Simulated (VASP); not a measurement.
# GaAs (F-43m) in VASP: vibrations by perturbation theory with PBEsol

Aim: the vibrations by perturbation theory of GaAs with PBEsol.

Program: VASP 6.6.1. These are calculated values, not measurements. Logs are shortened: lines on timing, memory, paths and dates and some standing lists are left out, and cuts for length are marked.

## (1) The cell of the first run

The structure is cubic, space group F-43m (No. 216). The conventional cell has a = 5.659 Å, b = 5.659 Å, c = 5.659 Å, α = 90.00°, β = 90.00°, γ = 90.00°. Ga (site symmetry -43m) has 4 As at 2.45 Å within 3.2 Å. Within 3.2 Å of As (site symmetry -43m) lie 4 Ga at 2.45 Å.

## (2) Vibrations by perturbation theory, PBEsol

File INCAR:

```
SYSTEM = GaAs
PREC = Accurate
ENCUT = 510
EDIFF = 1E-8
ISMEAR = 0
SIGMA = 0.01
LREAL = .FALSE.
LASPH = .TRUE.
NELM = 120
ALGO = Normal
ISIF = 2
LWAVE = .FALSE.
LCHARG = .FALSE.
GGA = PS
NBANDS = 21
IBRION = 8
NSW = 1
LEPSILON = .TRUE.
GGA_COMPAT = .FALSE.
```

File KPOINTS:

```
Automatic mesh
0
G
  10 10 10
  0 0 0
```

File POSCAR:

```
GaAs
1.0
    0.0000000000      2.8295099419      2.8295099419
    2.8295099419      0.0000000000      2.8295099419
    2.8295099419      2.8295099419      0.0000000000
Ga As
1 1
Direct
    0.0000000000      0.0000000000      0.0000000000
    0.7500000000      0.7500000000      0.7500000000
```

Potentials or basis: VASP PAW PBE potentials, release 64 (Ga_d, As_d).

Started as:

```
cat potpaw_PBE.64/Ga_d/POTCAR potpaw_PBE.64/As_d/POTCAR > POTCAR
mpirun -np 1 vasp_std > vasp.out
```

OUTCAR:

```text
SYSTEM = GaAs
   PREC = Accurate
   ENCUT = 510
   EDIFF = 1E-8
   ISMEAR = 0
   LREAL = .FALSE.
   LASPH = .TRUE.
   NELM = 120
   ISIF = 2
   GGA = PS
   IBRION = 8
   NSW = 1
   LEPSILON = .TRUE.

 ion  position               nearest neighbor table
   1  0.000  0.000  0.000-   2 2.45   2 2.45   2 2.45   2 2.45
   2  0.750  0.750  0.750-   1 2.45   1 2.45   1 2.45   1 2.45

  LATTYP: Found a face centered cubic cell.
 ALAT       =     5.6590198838

  Lattice vectors:

 A1 = (   0.0000000000,   2.8295099419,   2.8295099419)
 A2 = (   2.8295099419,   0.0000000000,   2.8295099419)
 A3 = (   2.8295099419,   2.8295099419,   0.0000000000)

Analysis of symmetry for initial positions (statically):
=====================================================================
 Subroutine PRICEL returns:
 Original cell was already a primitive cell.

 Routine SETGRP: Setting up the symmetry group for a
 face centered cubic supercell.

 Subroutine GETGRP returns: Found 24 space group operations
 (whereof 24 operations were pure point group operations)
 out of a pool of 48 trial point group operations.

The static configuration has the point symmetry T_d .

Analysis of symmetry for dynamics (positions and initial velocities):
=====================================================================
 Subroutine PRICEL returns:
 Original cell was already a primitive cell.

 Routine SETGRP: Setting up the symmetry group for a
 face centered cubic supercell.

 Subroutine GETGRP returns: Found 24 space group operations
 (whereof 24 operations were pure point group operations)
 out of a pool of 48 trial point group operations.

The dynamic configuration has the point symmetry T_d .

 Subroutine INISYM returns: Found 24 space group operations
 (whereof 24 operations are pure point group operations),
 and found     1 'primitive' translations

----------------------------------------------------------------------------------------

                                     Primitive cell

  volume of cell :      45.3068

  direct lattice vectors                    reciprocal lattice vectors
     0.000000000  2.829509942  2.829509942    -0.176709045  0.176709045  0.176709045
     2.829509942  0.000000000  2.829509942     0.176709045 -0.176709045  0.176709045
     2.829509942  2.829509942  0.000000000     0.176709045  0.176709045 -0.176709045

  length of vectors
     4.001531335  4.001531335  4.001531335     0.306069044  0.306069044  0.306069044

  position of ions in fractional coordinates (direct lattice)
     0.000000000  0.000000000  0.000000000
     0.750000000  0.750000000  0.750000000

  ion indices of the primitive-cell ions
   primitive index   ion index
                 1           1
                 2           2

----------------------------------------------------------------------------------------

 KPOINTS: Automatic mesh

Automatic generation of k-mesh.
 Grid dimensions read from file:
 generate k-points for:   10   10   10

 Generating k-lattice:

  Cartesian coordinates                     Fractional coordinates (reciprocal lattice)
    -0.017670905  0.017670905  0.017670905     0.100000000  0.000000000  0.000000000
     0.017670905 -0.017670905  0.017670905     0.000000000  0.100000000  0.000000000
     0.017670905  0.017670905 -0.017670905     0.000000000  0.000000000  0.100000000

  Length of vectors
     0.030606904  0.030606904  0.030606904

  Shift w.r.t. Gamma in fractional coordinates (k-lattice)
     0.000000000  0.000000000  0.000000000

 Subroutine IBZKPT returns following result:
 ===========================================

 Found     47 irreducible k-points:
[... 684 lines left out ...]
  energy-cutoff  :      510.00
  volume of cell :       45.31
      direct lattice vectors                 reciprocal lattice vectors
     0.000000000  2.829509942  2.829509942    -0.176709045  0.176709045  0.176709045
     2.829509942  0.000000000  2.829509942     0.176709045 -0.176709045  0.176709045
     2.829509942  2.829509942  0.000000000     0.176709045  0.176709045 -0.176709045

 POSITION                                       TOTAL-FORCE (eV/Angst)
 -----------------------------------------------------------------------------------
      0.00000      0.00000      0.00000         0.000000     -0.000000     -0.000000
      4.24426      4.24426      4.24426        -0.000000      0.000000      0.000000
 -----------------------------------------------------------------------------------
    total drift:                                0.000001      0.000001      0.000000

  FREE ENERGIE OF THE ION-ELECTRON SYSTEM (eV)
  ---------------------------------------------------
  free  energy   TOTEN  =        -9.1142954039 eV

  energy  without entropy=       -9.1142954039  energy(sigma->0) =       -9.11429540

 HEAD OF MICROSCOPIC STATIC DIELECTRIC TENSOR (INDEPENDENT PARTICLE, excluding Hartree and local field effects)
 ------------------------------------------------------
          27.772118     0.000000    -0.000000
           0.000000    27.772118    -0.000000
          -0.000000     0.000000    27.772118
 ------------------------------------------------------

 Free energy of the ion-electron system (eV)
  ---------------------------------------------------
  ---------------------------------------------------
  free energy    TOTEN  =        -3.41285460 eV

  energy without entropy =       -3.41285460

------------------------ aborting loop because EDIFF is reached ----------------------------------------

--------------------------------------- Ionic step        2  -------------------------------------------

------------------------ aborting loop because EDIFF is reached ----------------------------------------

--------------------------------------- Ionic step        3  -------------------------------------------

------------------------ aborting loop because EDIFF is reached ----------------------------------------

 PIEZOELECTRIC TENSOR FIELD DIRECTION 3  (e Angst)
 -----------------------------------------------------------------------------
    -0.00128  3.19417  0.00000           (  0.00000  0.00627  0.00000)
     3.19417 -0.00128  0.00000           (  0.00627  0.00000  0.00000)
     0.00000  0.00000  0.00027           (  0.00000  0.00000 -0.00000)

 PIEZOELECTRIC TENSOR FIELD DIRECTION 3  (C/m^2)
 -----------------------------------------------------------------------------
    -0.00045  1.12955  0.00000
     1.12955 -0.00045  0.00000
     0.00000  0.00000  0.00010

--------------------------------------- Ionic step        4  -------------------------------------------

------------------------ aborting loop because EDIFF is reached ----------------------------------------

[... ionic steps 5 to 6 ...]

--------------------------------------- Ionic step        7  -------------------------------------------

 Free energy of the ion-electron system (eV)
  ---------------------------------------------------
  ---------------------------------------------------
  free energy    TOTEN  =        -0.11674666 eV

  energy without entropy =       -0.11674666

------------------------ aborting loop because EDIFF is reached ----------------------------------------

 INTERNAL STRAIN TENSOR  FOR ION    2  DIRECTION 1   (eV/Angst):
 -----------------------------------------------------------------------------
    -0.00753  0.00000  0.00000
     0.00000  0.00561  6.25197
     0.00000  6.25197  0.00561

 MACROSCOPIC STATIC DIELECTRIC TENSOR (including local field effects in DFT)
 ------------------------------------------------------
          27.167585     0.000000    -0.000000
           0.000000    27.167585     0.000000
          -0.000000    -0.000000    27.167585
 ------------------------------------------------------

 PIEZOELECTRIC TENSOR (including local field effects)  for field in x, y, z        (e  Angst)
          XX          YY          ZZ          XY          YZ          ZX
  --------------------------------------------------------------------------------
  x    -0.00000     0.00000    -0.00000     0.00000     3.20268    -0.00000
  y    -0.00000    -0.00000     0.00000    -0.00000     0.00000     3.20268
  z     0.00000    -0.00000    -0.00000     3.20268    -0.00000     0.00000

 PIEZOELECTRIC TENSOR (including local field effects)  for field in x, y, z        (C/m^2)
          XX          YY          ZZ          XY          YZ          ZX
  --------------------------------------------------------------------------------
  x    -0.00000     0.00000    -0.00000     0.00000     1.13256    -0.00000
  y    -0.00000    -0.00000     0.00000    -0.00000     0.00000     1.13256
  z     0.00000    -0.00000    -0.00000     1.13256    -0.00000     0.00000

 BORN EFFECTIVE CHARGES (including local field effects) (in |e|, cummulative output)
 ---------------------------------------------------------------------------------
 ion    1
    1     2.21451     0.00000     0.00000
    2     0.00000     2.21451     0.00000
    3     0.00000     0.00000     2.21451
 ion    2
    1    -2.21451     0.00000     0.00000
    2     0.00000    -2.21451     0.00000
    3     0.00000     0.00000    -2.21451

 INTERNAL STRAIN TENSOR FOR ION    2 for displacements in x,y,z  (eV/Angst):
          X           Y           Z          XY          YZ          ZX
  --------------------------------------------------------------------------------
  x     0.00000    -0.00000    -0.00000     0.00000     6.25197     0.00000
  y    -0.00000     0.00000    -0.00000     0.00000     0.00000     6.25197
  z    -0.00000    -0.00000     0.00000     6.25197     0.00000     0.00000

 SECOND DERIVATIVES (NOT SYMMETRIZED)
 ------------------------------------
               1X          1Y          1Z          2X          2Y          2Z
  1X    -9.064796    0.000000   -0.000000    9.064796   -0.000000    0.000000
  1Y     0.000000   -9.064796    0.000000   -0.000000    9.064796   -0.000000
  1Z    -0.000000    0.000000   -9.064796    0.000000   -0.000000    9.064796
  2X     9.222023    0.000000    0.000000   -9.222023    0.000000    0.000000
  2Y     0.000000    9.222023    0.000000    0.000000   -9.222023    0.000000
  2Z     0.000000    0.000000    9.222023    0.000000    0.000000   -9.222023

 Eigenvectors and eigenvalues of the dynamical matrix
 ----------------------------------------------------

   1 f  =    7.865036 THz    49.417478 2PiTHz  262.349356 cm-1    32.527160 meV
             X         Y         Z           dx          dy          dz
      0.000000  0.000000  0.000000     0.000000   -0.000000    0.716712
      4.244265  4.244265  4.244265     0.000000    0.000000   -0.697369
[... 21 lines left out ...]
   6 f/i=    0.033799 THz     0.212365 2PiTHz    1.127410 cm-1     0.139781 meV
             X         Y         Z           dx          dy          dz
      0.000000  0.000000  0.000000     0.002402   -0.697365   -0.000000
      4.244265  4.244265  4.244265     0.002469   -0.716708    0.000000

--------------------------------------------------------------------------------------------------------

 MACROSCOPIC STATIC DIELECTRIC TENSOR IONIC CONTRIBUTION
 ------------------------------------------------------
           2.142071    -0.000000    -0.000000
          -0.000000     2.142071     0.000000
          -0.000000     0.000000     2.142071
 ------------------------------------------------------

 ELASTIC MODULI CONTR FROM IONIC RELAXATION (kBar)
 Direction    XX          YY          ZZ          XY          YZ          ZX
 --------------------------------------------------------------------------------
 XX          -0.0000     -0.0000     -0.0000      0.0000     -0.0000      0.0000
 YY          -0.0000     -0.0000     -0.0000      0.0000      0.0000     -0.0000
 ZZ          -0.0000     -0.0000     -0.0000     -0.0000      0.0000      0.0000
 XY           0.0000      0.0000     -0.0000   -149.2474      0.0000     -0.0000
 YZ          -0.0000      0.0000      0.0000      0.0000   -149.2474     -0.0000
 ZX           0.0000     -0.0000      0.0000     -0.0000     -0.0000   -149.2474
 --------------------------------------------------------------------------------

 PIEZOELECTRIC TENSOR IONIC CONTR  for field in x, y, z        (C/m^2)
          XX          YY          ZZ          XY          YZ          ZX
  --------------------------------------------------------------------------------
  x    -0.00000     0.00000     0.00000    -0.00000    -0.53204     0.00000
  y     0.00000    -0.00000     0.00000     0.00000    -0.00000    -0.53204
  z     0.00000     0.00000    -0.00000    -0.53204     0.00000    -0.00000
```

Wall time 66 min (1 thread of Intel Xeon Platinum 8175M at 2.50GHz (Skylake/Cascade Lake), shared host); peak memory 0.48 GiB.

What came out:

- Electronic dielectric tensor (diagonal): 27.17
- Born charges (mean of the diagonal): Ga +2.21; As -2.21 e
- Highest phonon frequency at Γ, LO-TO splitting left out: 262 cm⁻¹

Phonon frequencies in cm⁻¹ (negative: imaginary):
| q point | frequencies |
| --- | --- |
| (0.000, 0.000, 0.000) | -1 -1 -1 262 262 262 |

Electronic dielectric tensor:
```
27.17  0.00  0.00
 0.00 27.17  0.00
 0.00  0.00 27.17
```

Born effective charge tensors (e):
atom 1, Ga
```
2.21 0.00 0.00
0.00 2.21 0.00
0.00 0.00 2.21
```
atom 2, As
```
-2.21  0.00  0.00
 0.00 -2.21  0.00
 0.00  0.00 -2.21
```
